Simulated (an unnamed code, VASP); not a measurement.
Two plane-wave programs on Ir

```xyz
4
Lattice="-0.0021 -0.0026 2.7537 4.7542 -0.0027 0.0037 0.0005 4.4499 0.0049" Properties=species:S:1:pos:R:3 pbc="T T T"
Ir    1.5840    1.1130   -1.3742
Ir    0.7946    3.3369    0.0045
Ir    3.9602    1.1103    0.0040
Ir    3.1705    3.3343    1.3829
```

Change from the starting cell: cell x4, atoms moved at random (sigma 0.05 Å) and cell strained at random (1.5 %), then relaxed without symmetry.

Alike in both runs: functional PBE; k mesh 8 × 4 × 4; occupations gaussian, width 0.2 eV; no spin polarisation.

The unnamed code relaxed the structure, and its values are those at the end. VASP's run is a single point on that final structure, the one shown.

```csv
,VASP,unnamed code
version,VASP 6.6.1,unnamed code
potentials or method,"VASP PAW PBE potentials, release 64 (Ir)","scalar-relativistic, plane waves, PAW"
plane-wave cutoff (eV),520,420
valence electrons in the cell,36,68
```

The unnamed code gave:

* gap on the k mesh at the Fermi level (eV): none
* pressure (GPa): 0.1

Question: What did VASP give for the same quantities?

Answer: gap on the k mesh at the Fermi level (eV): none; pressure (GPa): 0.6.

A gap of «none» marks a metal or a gap that the smearing closes. VASP's potentials hold 36 valence electrons a cell and the unnamed code's 68, so a difference there can come from the potentials and not from the codes.

Neither program's run includes spin-orbit coupling.

Time and hardware:

|  | unnamed code | VASP |
| --- | --- | --- |
| wall time | 6.8 min | not given |
| run on | 1 thread | 1 core |
| processor | Intel Xeon at 2.5 GHz (Skylake/Cascade Lake) | Intel Xeon 6975P-C (Granite Rapids) |
| launch command | `dft run input.yaml --threads 1 --pin off --max-ram 2560MiB --backend cpu --events-out ev --progress --plain --runs-dir out` | `mpirun -np 1 vasp_std > vasp.out` |

Each time is that of a single run on a shared host, so it is rough. The unnamed code's time covers its whole relaxation, of 16 steps. The unnamed code was a development build.
